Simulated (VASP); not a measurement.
A run of VASP 6.6.1:

File INCAR:

```
SYSTEM = Ge
  ALGO = Normal
  EDIFF = 1E-6
  ENCUT = 520
  GGA = PE
  ISIF = 2
  ISMEAR = -1
  LASPH = .TRUE.
  LCHARG = .TRUE.
  LELF = .TRUE.
  LREAL = .FALSE.
  LVHAR = .TRUE.
  LWAVE = .FALSE.
  NBANDS = 13
  NELM = 60
  PREC = Accurate
  SIGMA = 0.05
```

The input KPOINTS:

```
k-points
0
G
  13 13 13
  0 0 0
```

POSCAR

```
Ge
1.0
    2.7477632075      0.0000000000      0.0000000000
    0.0000000000      2.7477632075      0.0000000000
    0.0000000000      0.0000000000      2.7477632075
Ge
1
Direct
    0.0000000000      0.0000000000      0.0000000000
```

Potentials or basis: VASP PAW PBE potentials, release 64 (Ge_d).

The run is started by

```sh
$ cat potpaw_PBE.64/Ge_d/POTCAR > POTCAR
$ mpirun -np 1 vasp_std > vasp.out
```

Hardware: 1 thread of Intel Xeon 6975P-C, on a shared host.

Q: How long does it take, and how much memory?

A: It took 25 s on 1 thread of Intel Xeon 6975P-C, on a shared host, peak memory 0.13 GiB. Counts: scf iterations 10, k points 84.
